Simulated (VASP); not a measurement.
# I (I4/mmm) in VASP: settings compared, part 2 of 2

VASP 6.6.1. The steps go on from the part before.

### 3 Single point, r2SCAN, collinear spin

POSCAR reads:

```
I
1.0
   -1.6174560000      1.6174560000      4.2648080000
    1.6174560000     -1.6174560000      4.2648080000
    1.6174560000      1.6174560000     -4.2648080000
I
1
Direct
    0.0000000000      0.0000000000      0.0000000000
```

INCAR.step1 reads:

```
  PREC = Accurate
  ENCUT = 520
  ISMEAR = -1
  SIGMA = 0.05
  LREAL = False
  LASPH = True
  NELM = 150
  ISPIN = 2
  MAGMOM = 0.5
  NBANDS = 14
  GGA = PE
  ALGO = Normal
  EDIFF = 1E-4
  LWAVE = True
  LCHARG = False
```

INCAR.step2 reads:

```
  PREC = Accurate
  ENCUT = 520
  EDIFF = 1E-7
  ISMEAR = -1
  SIGMA = 0.05
  LREAL = False
  LASPH = True
  NELM = 150
  ALGO = Normal
  ISIF = 2
  LWAVE = False
  LCHARG = False
  ISPIN = 2
  MAGMOM = 0.5
  LORBIT = 11
  METAGGA = R2SCAN
  LMIXTAU = True
  NBANDS = 14
  ISTART = 1
```

KPOINTS reads:

```
regular mesh
0
Gamma
  11 11 11
```

Potentials or basis: VASP PAW PBE potentials, release 64 (I).

Run with:

```console
$ cat potpaw_PBE.64/I/POTCAR > POTCAR
$ cp INCAR.step1 INCAR
$ mpirun -np 1 vasp_std > vasp.out
$ cp INCAR.step2 INCAR
$ mpirun -np 1 vasp_std > vasp.out
```

OUTCAR:

```text
PREC = Accurate
   ENCUT = 520
   EDIFF = 1E-7
   ISMEAR = -1
   LREAL = False
   LASPH = True
   NELM = 150
   ISIF = 2
   ISPIN = 2
   LORBIT = 11
   METAGGA = R2SCAN
   ISTART = 1

 ion  position               nearest neighbor table
   1  0.000  0.000  0.000-

  LATTYP: Found a body centered tetragonal cell.
 ALAT       =     3.2349120000
 C/A-ratio  =     2.6367381864

  Lattice vectors:

 A1 = (  -1.6174560000,   1.6174560000,   4.2648080000)
 A2 = (   1.6174560000,  -1.6174560000,   4.2648080000)
 A3 = (   1.6174560000,   1.6174560000,  -4.2648080000)

Analysis of symmetry for initial positions (statically):
=====================================================================
 Subroutine PRICEL returns:
 Original cell was already a primitive cell.

 Routine SETGRP: Setting up the symmetry group for a
 body centered tetragonal supercell.

 Subroutine GETGRP returns: Found 16 space group operations
 (whereof 16 operations were pure point group operations)
 out of a pool of 16 trial point group operations.

The static configuration has the point symmetry D_4h.

Analysis of symmetry for dynamics (positions and initial velocities):
=====================================================================
 Subroutine PRICEL returns:
 Original cell was already a primitive cell.

 Routine SETGRP: Setting up the symmetry group for a
 body centered tetragonal supercell.

 Subroutine GETGRP returns: Found 16 space group operations
 (whereof 16 operations were pure point group operations)
 out of a pool of 16 trial point group operations.

The dynamic configuration has the point symmetry D_4h.

Analysis of structural, dynamic, and magnetic symmetry:
=====================================================================
 Subroutine PRICEL returns:
 Original cell was already a primitive cell.

 Routine SETGRP: Setting up the symmetry group for a
 body centered tetragonal supercell.

 Subroutine GETGRP returns: Found 16 space group operations
 (whereof 16 operations were pure point group operations)
 out of a pool of 16 trial point group operations.

The overall configuration has the point symmetry D_4h.

 Subroutine INISYM returns: Found 16 space group operations
 (whereof 16 operations are pure point group operations),
 and found     1 'primitive' translations

----------------------------------------------------------------------------------------

                                     Primitive cell

  volume of cell :      44.6297

  direct lattice vectors                    reciprocal lattice vectors
    -1.617456000  1.617456000  4.264808000     0.000000000  0.309127420  0.117238572
     1.617456000 -1.617456000  4.264808000     0.309127420  0.000000000  0.117238572
     1.617456000  1.617456000 -4.264808000     0.309127420  0.309127420  0.000000000

  length of vectors
     4.839515999  4.839515999  4.839515999     0.330612529  0.330612529  0.437172190

  position of ions in fractional coordinates (direct lattice)
     0.000000000  0.000000000  0.000000000

  ion indices of the primitive-cell ions
   primitive index   ion index
                 1           1

----------------------------------------------------------------------------------------

 KPOINTS: regular mesh

Automatic generation of k-mesh.
 Grid dimensions read from file:
[... 74 lines left out ...]
   TEBEG  =    0.0;   TEEND  =   0.0 temperature during run
   PSTRESS=    0.0 pullay stress
   NELECT =       7.0000    total number of electrons
   NUPDOWN=      -1.0000    fix difference up-down
   EMIN   =  10.00;   EMAX   =-10.00  energy-range for DOS
   EFERMI =   0.00;   METHOD = LEGACY
   ISMEAR =    -1;   SIGMA  =   0.05  broadening in eV -4-tet -1-fermi 0-gaus
   EFERMI_NEDOS =   21; number of points for ismear=-14 and -15
   IALGO  =     38    algorithm
   IMIX   =      4    mixing-type and parameters
     AMIX     =   0.40;   BMIX     =  1.00
     AMIX_MAG =   1.60;   BMIX_MAG =  1.00
  volume/ion in A,a.u.               =      44.63       301.18
  Fermi-wavevector in a.u.,A,eV,Ry     =   0.882875  1.668392 10.605317  0.779469
  Thomas-Fermi vector in A             =   2.003566
   LORBIT       =     11    0 simple, 1 ext, 2 COOP (PROOUT), +10 PAW based schemes
   METAGGA = R2SCAN    functional components
   LHFCALC =     F    Hartree Fock is set to
   AEXX    =    0.0000 exact exchange contribution
   IVDW    =     0    specifies the selected vdW correction
   LEPSILON=     F    determine dielectric tensor
   LRPA    =     F    only Hartree local field effects (RPA)
 spin polarized calculation
  energy-cutoff  :      520.00
  volume of cell :       44.63
 maximum number of plane-waves:      1224
   NGX = 17   NGY = 17   NGZ = 17

 number of electron       6.9999999 magnetization      -0.0000000

 number of electron       6.9999999 magnetization       0.0000000

 Free energy of the ion-electron system (eV)
  ---------------------------------------------------
  ext. energy  EPLUGINS =         0.00000000
  ---------------------------------------------------
  free energy    TOTEN  =       -24.41222690 eV

  energy without entropy =      -24.40632267  energy(sigma->0) =      -24.40927478

 E-fermi :   2.5130     XC(G=0):  -8.1721

 val. band max:        2.5096201970   @ k =  -0.2727  -0.2727   0.1818
 cond. band min:       2.5158355292   @ k =  -0.0909  -0.1818   0.0909
 fundamental gap:      0.0062153321
 Fermi energy:         2.5130040518

 spin component 1

 k-point     1 :       0.0000    0.0000    0.0000
  band No.  band energies     occupation
      1     -11.8467      1.00000
      2      -0.0268      1.00000
      3       3.3220      0.00000
      4       3.3220      0.00000
      5       7.0343      0.00000
      6      10.1999      0.00000
      7      11.1298      0.00000
      8      15.5820      0.00000
      9      15.5820      0.00000
     10      15.6654      0.00000
     11      16.8486      0.00000
     12      21.0837      0.00000
     13      22.7709      0.00000
     14      22.7709      0.00000
[... 379 lines left out ...]
      3       1.1805      1.00000
      4       1.2627      1.00000
      5       8.0176      0.00000
      6      11.8502      0.00000
      7      12.1221      0.00000
      8      13.6133      0.00000
      9      13.8935      0.00000
     10      15.7481      0.00000
     11      21.3001      0.00000
     12      21.8866      0.00000
     13      22.4270      0.00000
     14      23.5573      0.00000

 [... further k-points ...]

 spin component 2

 k-point     1 :       0.0000    0.0000    0.0000
  band No.  band energies     occupation
      1     -11.8467      1.00000
      2      -0.0268      1.00000
      3       3.3220      0.00000
      4       3.3220      0.00000
      5       7.0343      0.00000
      6      10.1999      0.00000
      7      11.1298      0.00000
      8      15.5820      0.00000
      9      15.5820      0.00000
     10      15.6654      0.00000
     11      16.8486      0.00000
     12      21.0837      0.00000
     13      22.7709      0.00000
     14      22.7709      0.00000
[... 379 lines left out ...]
      3       1.1805      1.00000
      4       1.2627      1.00000
      5       8.0176      0.00000
      6      11.8502      0.00000
      7      12.1221      0.00000
      8      13.6133      0.00000
      9      13.8935      0.00000
     10      15.7481      0.00000
     11      21.3001      0.00000
     12      21.8866      0.00000
     13      22.4270      0.00000
     14      23.5573      0.00000

 [... further k-points ...]

------------------------ aborting loop because EDIFF is reached ----------------------------------------

  FORCE on cell =-STRESS in cart. coord.  units (eV):
  Direction    XX          YY          ZZ          XY          YZ          ZX
  --------------------------------------------------------------------------------------
  -------------------------------------------------------------------------------------
  Total       -0.0548633     -0.0548633     -0.1669233      0.0000000      0.0000000      0.0000000
  in kB       -1.9695562     -1.9695562     -5.9924328      0.0000000      0.0000000      0.0000000
  external PRESSURE =      -3.3105151 kB  Pullay stress =       0.0000000 kB

 VOLUME and BASIS-vectors are now :
 -----------------------------------------------------------------------------
  energy-cutoff  :      520.00
  volume of cell :       44.63
      direct lattice vectors                 reciprocal lattice vectors
    -1.617456000  1.617456000  4.264808000     0.000000000  0.309127420  0.117238572
     1.617456000 -1.617456000  4.264808000     0.309127420  0.000000000  0.117238572
     1.617456000  1.617456000 -4.264808000     0.309127420  0.309127420  0.000000000

 POSITION                                       TOTAL-FORCE (eV/Angst)
 -----------------------------------------------------------------------------------
      0.00000      0.00000      0.00000        -0.000000     -0.000000     -0.000000
 -----------------------------------------------------------------------------------
    total drift:                               -0.000000      0.000000      0.000000

  FREE ENERGIE OF THE ION-ELECTRON SYSTEM (eV)
  ---------------------------------------------------
  free  energy   TOTEN  =       -24.4122268951 eV

  energy  without entropy=      -24.4063226692  energy(sigma->0) =      -24.40927478

 total charge

# of ion       s       p       d       tot
------------------------------------------
    1        1.554   2.632   0.027   4.213

 magnetization (x)

# of ion       s       p       d       tot
------------------------------------------
    1        0.000  -0.000  -0.000  -0.000
```

It took 7.2 min on 1 thread of Intel Xeon 6975P-C (Granite Rapids), shared host; peak memory 0.33 GiB.

Results:

```
Free energy                                           : -24.4122 eV
Pressure                                              : -0.3 GPa
Net moment                                            : 0.00 μB per cell
Valence electrons inside the program's atomic spheres : I 4.21
```

Caveat: the PAW data sets were made with another functional, which shifts forces and pressure a little; spin-orbit coupling is left out, which moves the levels of the heavy elements.
